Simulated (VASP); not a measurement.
Set up this calculation in VASP 6.6.1, as the native input.

| Item | Value |
| --- | --- |
| Task | single point |
| Functional | r2SCAN |
| Potentials or basis | VASP PAW PBE potentials, release 64 (S, Si) |
| Cutoff | 550 eV |
| k mesh | 6 × 6 × 6 |
| Occupations | gaussian, width 0.01 eV |
| Spin | no spin polarisation |
| Dipole correction | no |
| Further INCAR settings | ALGO = Normal; EDIFF = 1e-06; NBANDS = 25 |

SiS2:

```xyz
6
Lattice="-2.7796 2.7796 4.3370 2.7796 -2.7796 4.3370 2.7796 2.7796 -4.3370" Properties=species:S:1:pos:R:3 pbc="T T T"
S     1.3898    1.5732    3.2527
S     1.5732   -1.3898    5.4212
S     1.2064    4.1694    1.0842
S     1.3898    1.2064   -1.0842
Si    0.0000    0.0000    0.0000
Si    0.0000    2.7796    2.1685
```

The input as run:

POSCAR

```
SiS2
1.0
   -2.7796146958      2.7796146958      4.3369798791
    2.7796146958     -2.7796146958      4.3369798791
    2.7796146958      2.7796146958     -4.3369798791
S Si
4 2
Direct
    0.6579888700      0.6250000000      0.5329888700
    0.3750000000      0.9079888700      0.0329888700
    0.8750000000      0.3420111300      0.9670111300
    0.0920111300      0.1250000000      0.4670111300
    0.0000000000      0.0000000000      0.0000000000
    0.7500000000      0.2500000000      0.5000000000
```

INCAR.step1

```
SYSTEM = SiS2
PREC = Accurate ; ENCUT = 550
ISMEAR = 0 ; SIGMA = 0.01
LREAL = .False. ; LASPH = .True.
NELM = 120 ; NBANDS = 25
GGA = PE ; ALGO = Normal
EDIFF = 1E-5 ; LWAVE = .True.
LCHARG = .False. ; GGA_COMPAT = .False.
```

INCAR.step2

```
SYSTEM = SiS2
PREC = Accurate ; ENCUT = 550
EDIFF = 1E-6 ; ISMEAR = 0
SIGMA = 0.01 ; LREAL = .False.
LASPH = .True. ; NELM = 120
ALGO = Normal ; ISIF = 2
LWAVE = .False. ; LCHARG = .False.
METAGGA = R2SCAN ; LMIXTAU = .True.
NBANDS = 25 ; ISTART = 1
GGA_COMPAT = .False.
```

KPOINTS

```
Automatic mesh
0
Gamma
  6 6 6
  0 0 0
```

Potentials or basis: VASP PAW PBE potentials, release 64 (S, Si).

Launch:

```console
$ cat potpaw_PBE.64/S/POTCAR potpaw_PBE.64/Si/POTCAR > POTCAR
$ cp INCAR.step1 INCAR
$ mpirun -np 1 vasp_std > vasp.out
$ cp INCAR.step2 INCAR
$ mpirun -np 1 vasp_std > vasp.out
```

It gave:

```yaml
Pressure: 0.0 GPa
Band_gap_on_the_k_mesh: 3.57 eV (least direct gap 3.72 eV)
```

Caveat: the PAW data sets were made with another functional, which shifts forces and pressure a little.

Run time: 16 min on 1 thread of Intel Xeon 8259CL, with other jobs on the host, peak memory 0.4 GiB.
